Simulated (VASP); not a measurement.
La2S (CdCl2 type), 3 atoms in the cell. The structure is trigonal, space group R-3m (No. 166). Conventional cell: a = 4.015 Å, b = 4.015 Å, c = 20.033 Å, α = 90.00°, β = 90.00°, γ = 120.00°. Within 3.7 Å of S (site symmetry -3m) lie 6 La at 2.84 Å. Within 3.7 Å of La (site symmetry 3m) lie 3 S at 2.84 Å. 

| Item | Value |
| --- | --- |
| Program | VASP 6.6.1 |
| Task | single point |
| Functional | PBEsol |
| Potentials or basis | VASP PAW PBE potentials, release 64 (S, La) |
| Cutoff | 520 eV |
| k mesh | 11 × 11 × 11 |
| Occupations | fermi-dirac, width 0.05 eV |
| Spin | no spin polarisation |
| Dipole correction | no |
| k mesh for the DOS | 17 × 17 × 17 |
| Occupations for the DOS | tetrahedron |
| Further INCAR settings | ALGO = Normal; EDIFF = 1e-06 |

Potentials or basis: VASP PAW PBE potentials, release 64 (S, La).

Run with:

```sh
$ cat potpaw_PBE.64/S/POTCAR potpaw_PBE.64/La/POTCAR > POTCAR
$ cp INCAR.step1 INCAR
$ cp KPOINTS.step1 KPOINTS
$ mpirun -np 1 vasp_std > vasp.out
$ cp INCAR.step2 INCAR
$ cp KPOINTS.step2 KPOINTS
$ mpirun -np 1 vasp_std > vasp.out
```

Hardware: 1 thread of Intel(R) Xeon(R) 6975P-C (Granite Rapids) (shared host).

Task: How long does it take, and how much memory?

Result: It took 23 min on 1 thread of Intel(R) Xeon(R) 6975P-C (Granite Rapids) (shared host), peak memory 1.1 GiB. Counts: k points 489.
